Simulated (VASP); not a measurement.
Wanted: the native input for a VASP 6.6.1 run.

```yaml
Task: single point
Functional: PBE
Potentials_or_basis: VASP PAW PBE potentials, release 64 (Si, Mo_sv)
Cutoff: 520 eV
k_mesh: 2 × 2 × 3, shifted
Occupations: gaussian, width 0.1 eV
Spin: no spin polarisation
Dipole_correction: no
Further_INCAR_settings: ALGO = Normal; EDIFF = 1e-06; NBANDS = 81; ISYM = 0
```

The structure of SiMo3 lies in POSCAR:

```
SiMo3
1.0
    6.0028419195      0.0000207878     -0.0383109602
    0.0000080054      6.0035648692     -0.0103132552
    0.0334862106      0.0087655087      5.0560157075
Si Mo
3 9
Direct
    0.5730280995      0.3406602277      0.6946658366
    0.0730550155      0.8405193249      0.6946294805
    0.0730327790      0.8404861020      0.1946315731
    0.2289012819      0.1793354699      0.9390399821
    0.4118410832      0.9963915049      0.4507475913
    0.2290283214      0.5017282879      0.4505426571
    0.5731871733      0.3402641526      0.1946934070
    0.9171987728      0.5016390196      0.9385330424
    0.4118042802      0.6847141519      0.9390092717
    0.9171321034      0.1792770900      0.4505112757
    0.7343047996     -0.0035530558      0.9387605012
    0.7342150362      0.6848263842      0.4502934922
```

The input as run:

INCAR

```
SYSTEM = SiMo3
PREC = Accurate
ENCUT = 520
EDIFF = 1E-6
ISMEAR = 0
SIGMA = 0.1
LREAL = .FALSE.
LASPH = .TRUE.
NELM = 100
ALGO = Normal
ISIF = 2
LWAVE = .FALSE.
LCHARG = .FALSE.
GGA = PE
ISYM = 0
NBANDS = 81
```

KPOINTS

```
Automatic mesh
0
Gamma
  2 2 3
  0.5 0.5 0
```

Potentials or basis: VASP PAW PBE potentials, release 64 (Si, Mo_sv).

Run with:

```bash
$ cat potpaw_PBE.64/Si/POTCAR potpaw_PBE.64/Mo_sv/POTCAR > POTCAR
$ mpirun -np 1 vasp_std > vasp.out
```

Results of the run:

* Pressure: 0.5 GPa
* Largest force: 0.027 eV/Å
* Band gap on the k mesh: 0.23 eV (least direct gap 0.31 eV)

Caveat: the k points lie up to 0.52 Å⁻¹ apart.

Wall time 96 s on 1 thread of AMD EPYC 9R45 96-Core Processor (Zen 5), on a shared host, peak memory 0.26 GiB.
